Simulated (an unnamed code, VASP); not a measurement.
**CuI: VASP beside the unnamed code**

```
Cu I
1.0
     0.00000    3.01204    3.01204
     3.01204    0.00000    3.01204
     3.01204    3.01204    0.00000
Cu I
1 1
Cartesian
  1.5060 1.5060 1.5060
  0.0000 0.0000 0.0000
```

Alike in both runs: task single point; functional PBE; k mesh 6 × 6 × 6; no spin polarisation.

|  | VASP | unnamed code |
| --- | --- | --- |
| version | VASP 6.6.1 | unnamed code |
| potentials or method | VASP PAW PBE potentials, release 64 (Cu, I) | plane waves |
| plane-wave cutoff (eV) | 520 | 420 |
| occupations | methfessel-paxton of order 1, width 0.05 eV | cold, width 0.05 eV |
| valence electrons in the cell | 18 | 36 |

|  | VASP | unnamed code | unnamed code less VASP |
| --- | --- | --- | --- |
| gap on the k mesh at the Fermi level (eV) | 1.19 | 1.17 | -0.023 |
| pressure (GPa) | 1.2 | 1.2 | 0.00 |

VASP's potentials hold 18 valence electrons a cell and the unnamed code's 36, so a difference there can come from the potentials and not from the codes.

Spin-orbit coupling is off throughout.

Cost of the runs:

- unnamed code: 1.3 s of wall time on 4 threads of an Arm Neoverse N1, started by `dft run input.yaml --threads 4 --pin off --max-ram 3686MiB --backend cpu --events-out ev --progress --plain --runs-dir out`.

Each time is that of a single run on a shared host, so it is rough. A run may also have computed things that aren't shown. The unnamed code was a development build.
